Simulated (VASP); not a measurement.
# CdSe (Fm-3m) in VASP: further runs

The runs below take CdSe through single point, with PBE.

All numbers are computed with VASP 6.6.1; they aren't measurements. Logs are shortened: lines on timing, memory, paths and dates and some standing lists are left out, and cuts for length are marked.

## 1. The cell of the first run

It takes space group Fm-3m (No. 225, cubic). The conventional cell has a = 5.813 Å, b = 5.813 Å, c = 5.813 Å, α = 90.00°, β = 90.00°, γ = 90.00°. Within 3.8 Å of Cd (site symmetry m-3m) lie 6 Se at 2.91 Å. Within 3.8 Å of Se (site symmetry m-3m) lie 6 Cd at 2.91 Å.

## 2. Single point, PBE (24.55 Å³/atom)

Contents of INCAR:

```
ALGO = Normal ; EDIFF = 1E-6
ENCUT = 500 ; GGA = PE
GGA_COMPAT = False ; ISIF = 2
ISMEAR = 0 ; LASPH = True
LCHARG = True ; LELF = True
LREAL = False ; LVHAR = True
LWAVE = False ; NBANDS = 16
NELM = 120 ; PREC = Accurate
SIGMA = 0.05
```

Contents of KPOINTS:

```
k-points
0
Gamma
  10 10 10
```

Contents of POSCAR:

```
CdSe
1.0
    0.0000000000      2.9063040793      2.9063040793
    2.9063040793      0.0000000000      2.9063040793
    2.9063040793      2.9063040793      0.0000000000
Cd Se
1 1
Direct
    0.0000000000      0.0000000000      0.0000000000
    0.5000000000      0.5000000000      0.5000000000
```

Potentials or basis: VASP PAW PBE potentials, release 64 (Cd, Se).

Started as:

```
$ cat potpaw_PBE.64/Cd/POTCAR potpaw_PBE.64/Se/POTCAR > POTCAR
$ mpirun -np 1 vasp_std > vasp.out
```

OUTCAR:

```text
EDIFF = 1E-6
   ENCUT = 500
   GGA = PE
   ISIF = 2
   ISMEAR = 0
   LASPH = True
   LREAL = False
   NELM = 120
   PREC = Accurate

 ion  position               nearest neighbor table
   1  0.000  0.000  0.000-   2 2.91   2 2.91   2 2.91   2 2.91   2 2.91   2 2.91
   2  0.500  0.500  0.500-   1 2.91   1 2.91   1 2.91   1 2.91   1 2.91   1 2.91

  LATTYP: Found a face centered cubic cell.
 ALAT       =     5.8126081586

  Lattice vectors:

 A1 = (   0.0000000000,   2.9063040793,   2.9063040793)
 A2 = (   2.9063040793,   0.0000000000,   2.9063040793)
 A3 = (   2.9063040793,   2.9063040793,   0.0000000000)

Analysis of symmetry for initial positions (statically):
=====================================================================
 Subroutine PRICEL returns:
 Original cell was already a primitive cell.

 Routine SETGRP: Setting up the symmetry group for a
 face centered cubic supercell.

 Subroutine GETGRP returns: Found 48 space group operations
 (whereof 48 operations were pure point group operations)
 out of a pool of 48 trial point group operations.

The static configuration has the point symmetry O_h .

Analysis of symmetry for dynamics (positions and initial velocities):
=====================================================================
 Subroutine PRICEL returns:
 Original cell was already a primitive cell.

 Routine SETGRP: Setting up the symmetry group for a
 face centered cubic supercell.

 Subroutine GETGRP returns: Found 48 space group operations
 (whereof 48 operations were pure point group operations)
 out of a pool of 48 trial point group operations.

The dynamic configuration has the point symmetry O_h .

 Subroutine INISYM returns: Found 48 space group operations
 (whereof 48 operations are pure point group operations),
 and found     1 'primitive' translations

----------------------------------------------------------------------------------------

                                     Primitive cell

  volume of cell :      49.0968

  direct lattice vectors                    reciprocal lattice vectors
     0.000000000  2.906304079  2.906304079    -0.172039809  0.172039809  0.172039809
     2.906304079  0.000000000  2.906304079     0.172039809 -0.172039809  0.172039809
     2.906304079  2.906304079  0.000000000     0.172039809  0.172039809 -0.172039809

  length of vectors
     4.110134645  4.110134645  4.110134645     0.297981691  0.297981691  0.297981691

[... 73 lines left out ...]
   ICHARG =      2    charge: 1-file 2-atom 10-const
   ISPIN  =      1    spin polarized calculation?
   LNONCOLLINEAR =      F non collinear calculations
   LSORBIT =      F    spin-orbit coupling
   LASPH  =      T    aspherical Exc in radial PAW
   ENCUT  =  500.0 eV  36.75 Ry    6.06 a.u.   7.49  7.49  7.49*2*pi/ulx,y,z
   NELM   =    120;   NELMIN=  2; NELMDL= -5     # of ELM steps
   EDIFF  = 0.1E-05   stopping-criterion for ELM
   LREAL  =      F    real-space projection
   EDIFFG = 0.1E-04   stopping-criterion for IOM
   NSW    =      0    number of steps for IOM
   IBRION =     -1    ionic relax: 0-MD 1-quasi-New 2-CG
   NFREE  =      0    steps in history (QN), initial steepest desc. (CG)
   ISIF   =      2    stress and relaxation
   ISYM   =      2    0-nonsym 1-usesym 2-fastsym
   POTIM  = 0.5000    time-step for ionic-motion
   TEBEG  =    0.0;   TEEND  =   0.0 temperature during run
   PSTRESS=    0.0 pullay stress
   NELECT =      18.0000    total number of electrons
   NUPDOWN=      -1.0000    fix difference up-down
   EMIN   =  10.00;   EMAX   =-10.00  energy-range for DOS
   EFERMI =   0.00;   METHOD = LEGACY
   ISMEAR =     0;   SIGMA  =   0.05  broadening in eV -4-tet -1-fermi 0-gaus
   EFERMI_NEDOS =   21; number of points for ismear=-14 and -15
   IALGO  =     38    algorithm
   IMIX   =      4    mixing-type and parameters
     AMIX     =   0.40;   BMIX     =  1.00
     AMIX_MAG =   1.60;   BMIX_MAG =  1.00
  volume/ion in A,a.u.               =      24.55       165.66
  Fermi-wavevector in a.u.,A,eV,Ry     =   1.171695  2.214183 18.679022  1.372869
  Thomas-Fermi vector in A             =   2.308135
   LORBIT       =      0    0 simple, 1 ext, 2 COOP (PROOUT), +10 PAW based schemes
   GGA     = PE    functional components
   LHFCALC =     F    Hartree Fock is set to
   AEXX    =    0.0000 exact exchange contribution
   IVDW    =     0    specifies the selected vdW correction
   LEPSILON=     F    determine dielectric tensor
   LRPA    =     F    only Hartree local field effects (RPA)
 non-spin polarized calculation
 Gauss-broadening in eV      SIGMA  =   0.05
  energy-cutoff  :      500.00
  volume of cell :       49.10
 maximum number of plane-waves:      1266
 NGX is ok and might be reduce to    30

 number of electron      18.0000006 magnetization

 Free energy of the ion-electron system (eV)
  ---------------------------------------------------
  ext. energy  EPLUGINS =         0.00000000
  ---------------------------------------------------
  free energy    TOTEN  =        -5.19362982 eV

  energy without entropy =       -5.19303699  energy(sigma->0) =       -5.19333341

 E-fermi :   2.0052     XC(G=0):  -9.8402

 val. band max:        1.9742597072   @ k =  -0.2000   0.2000   0.0000
 cond. band min:       2.0532547102   @ k =   0.4000   0.4000   0.0000
 fundamental gap:      0.0789950030
 Fermi energy:         2.0052449097

 k-point     1 :       0.0000    0.0000    0.0000
  band No.  band energies     occupation
      1     -10.7093      2.00000
      2      -5.8919      2.00000
      3      -5.8919      2.00000
      4      -5.8773      2.00000
      5      -5.8773      2.00000
      6      -5.8773      2.00000
[... 433 lines left out ...]
      3      -5.8658      2.00000
      4      -5.7865      2.00000
      5      -5.7465      2.00000
      6      -5.6994      2.00000
[... 8 lines left out ...]
     15      15.4221      0.00000
     16      16.2343      0.00000

 [... further k-points ...]
[... 5 lines left out ...]
  --------------------------------------------------------------------------------------
  -------------------------------------------------------------------------------------
  Total       -0.5703548     -0.5703548     -0.5703548     -0.0000000      0.0000000     -0.0000000
  in kB      -18.6124069    -18.6124069    -18.6124069     -0.0000000      0.0000000     -0.0000000
  external PRESSURE =     -18.6124069 kB  Pullay stress =       0.0000000 kB

 VOLUME and BASIS-vectors are now :
 -----------------------------------------------------------------------------
  energy-cutoff  :      500.00
  volume of cell :       49.10
      direct lattice vectors                 reciprocal lattice vectors
     0.000000000  2.906304079  2.906304079    -0.172039809  0.172039809  0.172039809
     2.906304079  0.000000000  2.906304079     0.172039809 -0.172039809  0.172039809
     2.906304079  2.906304079  0.000000000     0.172039809  0.172039809 -0.172039809

 POSITION                                       TOTAL-FORCE (eV/Angst)
 -----------------------------------------------------------------------------------
      0.00000      0.00000      0.00000         0.000000      0.000000      0.000000
      2.90630      2.90630      2.90630        -0.000000     -0.000000     -0.000000
 -----------------------------------------------------------------------------------
    total drift:                               -0.000000      0.000000      0.000000

  FREE ENERGIE OF THE ION-ELECTRON SYSTEM (eV)
  ---------------------------------------------------
  free  energy   TOTEN  =        -5.1936298176 eV

  energy  without entropy=       -5.1930369935  energy(sigma->0) =       -5.19333341
```

It took 26 s on 1 thread of Intel Xeon Platinum 8488C (Sapphire Rapids), shared host; peak memory 0.19 GiB.

What came out:

| Item | Value |
| --- | --- |
| Free energy | -5.1936 eV |
| Pressure | -1.9 GPa |
| Band gap on the k mesh | zero (bands 9 and 10 overlap by 0.45 eV) |

Caveat: semilocal functionals underestimate gaps, and a narrow one can read as zero.

## 3. Single point, PBE (18.88 Å³/atom)

This run uses another cell than the first one, of 18.88 Å³/atom.

Contents of INCAR:

```
ALGO = Normal
EDIFF = 1E-6
ENCUT = 500
GGA = PE
GGA_COMPAT = False
ISIF = 2
ISMEAR = 0
LASPH = True
LCHARG = False
LREAL = False
LWAVE = False
NBANDS = 16
NELM = 120
PREC = Accurate
SIGMA = 0.05
```

Contents of KPOINTS:

```
k-points
0
Gamma
  12 12 12
```

Contents of POSCAR:

```
CdSe
1.0
    0.0000000000      2.6629311263      2.6629311263
    2.6629311263      0.0000000000      2.6629311263
    2.6629311263      2.6629311263      0.0000000000
Cd Se
1 1
Direct
    0.0000000000      0.0000000000      0.0000000000
    0.5000000000      0.5000000000      0.5000000000
```

Potentials or basis: VASP PAW PBE potentials, release 64 (Cd, Se).

Started as:

```
$ cat potpaw_PBE.64/Cd/POTCAR potpaw_PBE.64/Se/POTCAR > POTCAR
$ mpirun -np 1 vasp_std > vasp.out
```

OUTCAR:

```text
EDIFF = 1E-6
   ENCUT = 500
   GGA = PE
   ISIF = 2
   ISMEAR = 0
   LASPH = True
   LREAL = False
   NELM = 120
   PREC = Accurate

 ion  position               nearest neighbor table
   1  0.000  0.000  0.000-   2 2.66   2 2.66   2 2.66   2 2.66   2 2.66   2 2.66
   2  0.500  0.500  0.500-   1 2.66   1 2.66   1 2.66   1 2.66   1 2.66   1 2.66

  LATTYP: Found a face centered cubic cell.
 ALAT       =     5.3258622526

  Lattice vectors:

 A1 = (   0.0000000000,   2.6629311263,   2.6629311263)
 A2 = (   2.6629311263,   0.0000000000,   2.6629311263)
 A3 = (   2.6629311263,   2.6629311263,   0.0000000000)

Analysis of symmetry for initial positions (statically):
=====================================================================
 Subroutine PRICEL returns:
 Original cell was already a primitive cell.

 Routine SETGRP: Setting up the symmetry group for a
 face centered cubic supercell.

 Subroutine GETGRP returns: Found 48 space group operations
 (whereof 48 operations were pure point group operations)
 out of a pool of 48 trial point group operations.

[... 156 lines left out ...]
  ext. energy  EPLUGINS =         0.00000000
  ---------------------------------------------------
  free energy    TOTEN  =        -4.62431572 eV

  energy without entropy =       -4.62302191  energy(sigma->0) =       -4.62366882

 E-fermi :   4.5984     XC(G=0): -11.1382

 val. band max:        4.5962657711   @ k =  -0.2500   0.1667   0.0000
 cond. band min:       4.9544667807   @ k =  -0.4167   0.5000   0.0833
 fundamental gap:      0.3582010096
 Fermi energy:         4.5984282169

 k-point     1 :       0.0000    0.0000    0.0000
  band No.  band energies     occupation
      1     -10.0089      2.00000
      2      -3.9867      2.00000
      3      -3.9867      2.00000
      4      -3.9663      2.00000
      5      -3.9663      2.00000
      6      -3.9663      2.00000
[... 433 lines left out ...]
      3      -4.3458      2.00000
      4      -4.1499      2.00000
      5      -3.7038      2.00000
      6      -3.6469      2.00000
[... 8 lines left out ...]
     15      17.0482      0.00000
     16      18.0330      0.00000

 [... further k-points ...]
[... 5 lines left out ...]
  --------------------------------------------------------------------------------------
  -------------------------------------------------------------------------------------
  Total        5.6255812      5.6255812      5.6255812      0.0000000      0.0000000     -0.0000000
  in kB      238.6537077    238.6537077    238.6537077      0.0000000      0.0000000     -0.0000000
  external PRESSURE =     238.6537077 kB  Pullay stress =       0.0000000 kB

 VOLUME and BASIS-vectors are now :
 -----------------------------------------------------------------------------
  energy-cutoff  :      500.00
  volume of cell :       37.77
      direct lattice vectors                 reciprocal lattice vectors
     0.000000000  2.662931126  2.662931126    -0.187763024  0.187763024  0.187763024
     2.662931126  0.000000000  2.662931126     0.187763024 -0.187763024  0.187763024
     2.662931126  2.662931126  0.000000000     0.187763024  0.187763024 -0.187763024

 POSITION                                       TOTAL-FORCE (eV/Angst)
 -----------------------------------------------------------------------------------
      0.00000      0.00000      0.00000        -0.000000      0.000000      0.000000
      2.66293      2.66293      2.66293         0.000000     -0.000000     -0.000000
 -----------------------------------------------------------------------------------
    total drift:                               -0.000000      0.000000      0.000000

  FREE ENERGIE OF THE ION-ELECTRON SYSTEM (eV)
  ---------------------------------------------------
  free  energy   TOTEN  =        -4.6243157198 eV

  energy  without entropy=       -4.6230219143  energy(sigma->0) =       -4.62366882
```

It took 21 s on 1 thread of Intel Xeon Platinum 8488C (Sapphire Rapids), shared host; peak memory 0.18 GiB.

What came out:

```
Free energy            : -4.6243 eV
Pressure               : 23.9 GPa
Band gap on the k mesh : zero (bands 9 and 10 overlap by 0.55 eV)
```

Caveat: the cell stands under pressure; semilocal functionals underestimate gaps, and a narrow one can read as zero.

(Part 1 of 2 ends here.)

The gap in the log of VASP goes by the Fermi energy; the results here count the filled bands.